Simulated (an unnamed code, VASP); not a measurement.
**One calculation of MgSe, two programs**

```
CELL_PARAMETERS angstrom
4.10522 0.00000 0.00000
0.00000 5.80566 0.00000
0.00000 0.00000 4.29318
ATOMIC_POSITIONS crystal
Mg 0.00000 0.99526 0.99999
Mg 0.50000 0.49526 0.49999
Se 0.50000 0.25474 0.99999
Se 0.00000 0.75474 0.49999
```

Alike in both runs: task single point; functional PBEsol; k mesh 8 × 6 × 6; occupations gaussian, width 0.02 eV; no spin polarisation.

```csv
,VASP,unnamed code
version,VASP 6.6.1,unnamed code
potentials or method,"VASP PAW PBE potentials, release 64 (Mg, Se), cutoff 600 eV","scalar-relativistic, plane waves, PAW"
valence electrons in the cell,16,52
```

```csv
,VASP,unnamed code,unnamed code less VASP
gap on the k mesh at the Fermi level (eV),2.47,2.46,-0.002
least direct gap on the mesh (eV),2.47,2.46,-0.002
pressure (GPa),1.0,1.0,0.00
```

VASP's potentials were made for PBE, not for PBEsol, and the unnamed code warns of the same on its side. With one functional, cell and mesh, what is left measures potentials, basis and numerics. VASP's potentials hold 16 valence electrons a cell and the unnamed code's 52, so a difference there can come from the potentials and not from the codes.

How long it took:

|  | VASP | unnamed code |
| --- | --- | --- |
| wall time | not given | 5 s |
| run on | 1 core | 4 threads |
| processor | AMD EPYC 7R13 | Intel Xeon 6975P-C (Granite Rapids) |
| launch command | `mpirun -np 1 vasp_std > vasp.out` | `dft run input.yaml --threads 4 --pin off --max-ram 10240MiB --backend cpu --events-out ev --progress --plain --runs-dir out` |

Each time is that of a single run on a shared host, so it is rough. A time includes anything else that the run computed. The unnamed code was a development build. These times show the scale of the cost.
